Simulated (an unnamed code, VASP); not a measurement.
**Two plane-wave programs on Si2Sb5Se**

INCAR

```
SYSTEM = Si2Sb5Se
PREC = Accurate
ENCUT = 600
EDIFF = 1E-6
ISMEAR = 0
SIGMA = 0.2
LREAL = .False.
LASPH = .True.
NELM = 100
ALGO = Normal
ISIF = 3
LWAVE = .False.
LCHARG = .False.
GGA = PE
IBRION = 2
NSW = 36
EDIFFG = -0.08
```

File KPOINTS:

```
Automatic mesh
0
Gamma
  3 3 3
  0 0 0
```

POSCAR

```
Si2Sb5Se
1.0
   -4.2404941800      4.2404941800      3.0872231600
    4.2404941800     -4.2404941800      3.0872231600
    4.2404941800      4.2404941800     -3.0872231600
Si Sb Se
2 5 1
Direct
    0.0000000000      0.0000000000      0.0000000000
    0.7500000000      0.2500000000      0.5000000000
    0.7587924800      0.9872945700      0.2285020900
    0.7587924800      0.5302903900      0.7714979100
    0.0127054300      0.2412075200      0.7714979100
    0.4697096100      0.2412075200      0.2285020900
    0.2500000000      0.7500000000      0.5000000000
    0.5000000000      0.5000000000      0.0000000000
```

Input for the unnamed code:

```yaml
crystal:
  lattice:
    - [-4.24049418, 4.24049418, 3.08722316]
    - [4.24049418, -4.24049418, 3.08722316]
    - [4.24049418, 4.24049418, -3.08722316]
  atoms:
    - { symbol: Si, position: [0.0, 0.0, 0.0] }
    - { symbol: Si, position: [0.75, 0.25, 0.5] }
    - { symbol: Sb, position: [0.75879248, 0.98729457, 0.22850209] }
    - { symbol: Sb, position: [0.75879248, 0.53029039, 0.77149791] }
    - { symbol: Sb, position: [0.01270543, 0.24120752, 0.77149791] }
    - { symbol: Sb, position: [0.46970961, 0.24120752, 0.22850209] }
    - { symbol: Sb, position: [0.25, 0.75, 0.5] }
    - { symbol: Se, position: [0.5, 0.5, 0.0] }
basis:
  ecutwfc: 420
kpoints:
  mp_grid: { grid: [3, 3, 3] }
hamiltonian:
  xc: pbe
scf:
  occupations: { method: gaussian, width: 0.2 }
  lower_state_search: "off"
output:
  forces: true
  stress: true
  eigenvalues: true
relax:
  adjacent_minimum: "off"
  f_tol: 0.08
  max_steps: 16
  cell: { stress_tol: 0.8 }
```

Alike in both runs: task relaxation of cell and atoms; functional PBE; k mesh 3 × 3 × 3; occupations gaussian, width 0.2 eV; no spin polarisation.

|  | VASP | unnamed code |
| --- | --- | --- |
| version | VASP 6.6.1 | unnamed code |
| potentials or method | VASP PAW PBE potentials, release 64 (Si, Sb, Se) | scalar-relativistic, plane waves, PAW |
| plane-wave cutoff (eV) | 600 | 420 |
| valence electrons in the cell | 39 | 99 |

The unnamed code gave:

- gap on the k mesh at the Fermi level, each at its own relaxed structure (eV): none
- relaxed volume (Å³/atom): 35.30
- relaxed length of the cell vector where the two differ most in proportion (Å): 7.720

Task: Which values does VASP return?

Result: gap on the k mesh at the Fermi level, each at its own relaxed structure (eV): none; relaxed volume (Å³/atom): 35.43; relaxed length of the cell vector where the two differ most in proportion (Å): 7.734.

A gap of «none» marks a metal or a gap that the smearing closes. VASP's potentials hold 39 valence electrons a cell and the unnamed code's 99, so a difference there can come from the potentials and not from the codes.

The k mesh is coarse, so the values compare programs but aren't converged. Neither program's run includes spin-orbit coupling. Noted on VASP's run: the volume moved by over 15 %.

Cost of the runs:

- unnamed code: 127 s of wall time on 1 thread of an Intel Xeon Platinum 8488C (Sapphire Rapids), started by `dft run input.yaml --threads 1 --pin off --max-ram 2560MiB --backend cpu --events-out ev --progress --plain --runs-dir out`.

Each run was timed once on a host shared with other jobs, which can slow it. The unnamed code's time covers its whole relaxation, of 15 steps. The unnamed code was a development build.
